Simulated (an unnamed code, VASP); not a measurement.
Two plane-wave programs on AlN

The input INCAR:

```
PREC     = Accurate       # precision mode
ENCUT    = 520            # plane-wave cutoff, eV
EDIFF    = 1E-7           # SCF threshold, eV
ISMEAR   = 0              # smearing method
SIGMA    = 0.02           # smearing width, eV
LREAL    = F              # projectors in reciprocal space
LASPH    = T              # aspherical terms in the spheres
NELM     = 120            # most SCF steps
ALGO     = Normal         # electronic algorithm
ISIF     = 2              # what is computed and relaxed
LWAVE    = F              # write WAVECAR
LCHARG   = F              # write CHGCAR
GGA      = PS             # functional
IBRION   = 2              # ionic algorithm
NSW      = 60             # ionic steps
EDIFFG   = -0.002         # ionic threshold
GGA_COMPAT= F            
NELMIN   = 4
```

KPOINTS

```
Automatic mesh
0
Gamma
  8 8 4
```

Contents of POSCAR:

```
AlN
1.0
    3.1449155732      0.0000000000      0.0000000000
   -1.5724577866      2.6882595769      0.0000000000
    0.0000000000      0.0000000000      4.9721524758
Al N
2 2
Direct
    0.3329483066      0.6658966132     -0.0005035803
    0.6670516934      0.3341033868      0.4994964197
    0.3320737073      0.6641474145      0.3825035803
    0.6679262927      0.3358525855      0.8825035803
```

Input for the unnamed code:

```yaml
crystal:
  lattice:
    - [3.1449155732, 0.0, 0.0]
    - [-1.5724577866, 2.6882595769, 0.0]
    - [0.0, 0.0, 4.9721524758]
  atoms:
    - { symbol: Al, position: [0.3329483066, 0.6658966132, -0.0005035803] }
    - { symbol: Al, position: [0.6670516934, 0.3341033868, 0.4994964197] }
    - { symbol: "N", position: [0.3320737073, 0.6641474145, 0.3825035803] }
    - { symbol: "N", position: [0.6679262927, 0.3358525855, 0.8825035803] }
basis:
  ecutwfc: 420
kpoints:
  mp_grid: { grid: [8, 8, 4] }
hamiltonian:
  xc: pbesol
scf:
  occupations: { method: gaussian, width: 0.02 }
output:
  forces: true
  stress: true
  eigenvalues: true
relax:
  adjacent_minimum: "off"
  f_tol: 0.002
  max_steps: 40
```

Change from the starting cell: strained cell.

Alike in both runs: task relaxation of the atoms; functional PBEsol; k mesh 8 × 8 × 4; occupations gaussian, width 0.02 eV; no spin polarisation.

```csv
,VASP,unnamed code
version,VASP 6.6.1,unnamed code
potentials or method,"VASP PAW PBE potentials, release 64 (Al, N)","scalar-relativistic, plane waves, PAW"
plane-wave cutoff (eV),520,420
valence electrons in the cell,16,16
```

```csv
,VASP,unnamed code,unnamed code less VASP
"gap on the k mesh at the Fermi level, each at its own relaxed structure (eV)",4.04,4.02,-0.015
```

VASP's potentials were made for PBE, not for PBEsol. The unnamed code's warnings: stress scf threshold loose.

Run times:

- unnamed code: 0.72 s of wall time on 8 threads of an Intel Xeon 6975P-C (Granite Rapids), started by `dft run input.yaml --threads 8 --pin off --max-ram 22528MiB --backend cpu --events-out ev --progress --plain --runs-dir out`.

Each run was timed once on a shared host, so it is rough. The unnamed code's time covers its whole relaxation, of 2 steps. The unnamed code was a development build.
